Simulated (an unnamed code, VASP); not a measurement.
## Two plane-wave programs on TiSi2

File INCAR:

```
PREC = Accurate
ENCUT = 520
EDIFF = 1E-7
ISMEAR = 0
SIGMA = 0.1
LREAL = F
LASPH = T
NELM = 100
ALGO = Normal
ISIF = 2
LWAVE = F
LCHARG = T
GGA = PE
LELF = T
LVHAR = T
NBANDS = 52
```

KPOINTS

```
Automatic mesh
0
Gamma
  10 4 10
```

Contents of POSCAR:

```
TiSi2
1.0
    3.3060266062      0.0000000000      0.0000000000
    0.0000000000     12.5473531192      0.0000000000
    0.0000000000      0.0000000000      3.3422782667
Ti Si
4 8
Direct
    0.5000000000      0.6005672098      0.7500000000
    0.0000000000      0.8994327902      0.2500000000
    0.0000000000      0.1005672098      0.7500000000
    0.5000000000      0.3994327902      0.2500000000
    0.5000000000      0.9365397349      0.7500000000
    0.0000000000      0.5634602651      0.2500000000
    0.0000000000      0.7505554061      0.7500000000
    0.5000000000      0.7494445939      0.2500000000
    0.0000000000      0.4365397349      0.7500000000
    0.5000000000      0.0634602651      0.2500000000
    0.5000000000      0.2505554061      0.7500000000
    0.0000000000      0.2494445939      0.2500000000
```

Input for the unnamed code:

```yaml
crystal:
  lattice:
    - [3.3060266062, 0.0, 0.0]
    - [0.0, 12.5473531192, 0.0]
    - [0.0, 0.0, 3.3422782667]
  atoms:
    - { symbol: Ti, position: [0.5, 0.6005672098, 0.75] }
    - { symbol: Ti, position: [0.0, 0.8994327902, 0.25] }
    - { symbol: Ti, position: [0.0, 0.1005672098, 0.75] }
    - { symbol: Ti, position: [0.5, 0.3994327902, 0.25] }
    - { symbol: Si, position: [0.5, 0.9365397349, 0.75] }
    - { symbol: Si, position: [0.0, 0.5634602651, 0.25] }
    - { symbol: Si, position: [0.0, 0.7505554061, 0.75] }
    - { symbol: Si, position: [0.5, 0.7494445939, 0.25] }
    - { symbol: Si, position: [0.0, 0.4365397349, 0.75] }
    - { symbol: Si, position: [0.5, 0.0634602651, 0.25] }
    - { symbol: Si, position: [0.5, 0.2505554061, 0.75] }
    - { symbol: Si, position: [0.0, 0.2494445939, 0.25] }
basis:
  xc_grid: 4
kpoints:
  mp_grid: { grid: [10, 4, 10] }
hamiltonian:
  xc: pbe
scf:
  occupations: { method: gaussian, width: 0.1 }
  lower_state_search: "off"
output:
  forces: true
  eigenvalues: true
  stress: true
```

Alike in both runs: task single point; functional PBE; k mesh 10 × 4 × 10; occupations gaussian, width 0.1 eV; no spin polarisation.

|  | VASP | unnamed code |
| --- | --- | --- |
| version | VASP 6.6.1 | unnamed code |
| potentials or method | VASP PAW PBE potentials, release 64 (Ti_sv, Si) | scalar-relativistic, plane waves, PAW |
| plane-wave cutoff (eV) | 520 | 420 |
| valence electrons in the cell | 80 | 80 |

|  | VASP | unnamed code | unnamed code less VASP |
| --- | --- | --- | --- |
| gap on the k mesh at the Fermi level (eV) | none | none | - |
| rms of the force components (eV/Å) | 0.004 | 0.001 | -0.0029 |

Atom by atom the forces differ by 0.004 eV/Å (rms over components). A gap of «none» marks a metal or a gap that the smearing closes. With one functional, cell and mesh, what is left measures potentials, basis and numerics.

Time and hardware:

|  | unnamed code | VASP |
| --- | --- | --- |
| wall time | 16 s | not given |
| run on | 1 thread | 1 core |
| processor | AMD EPYC 9R45 (Zen 5) | Intel Xeon 8259CL |
| launch command | `dft run input.yaml --threads 1 --pin off --max-ram 2560MiB --backend cpu --events-out ev --progress --plain --runs-dir out` | `mpirun -np 1 vasp_std > vasp.out` |

Each run was timed once on a host shared with other jobs, which can slow it. A run may also have computed things that aren't shown. The unnamed code was a development build. These times show the scale of the cost.
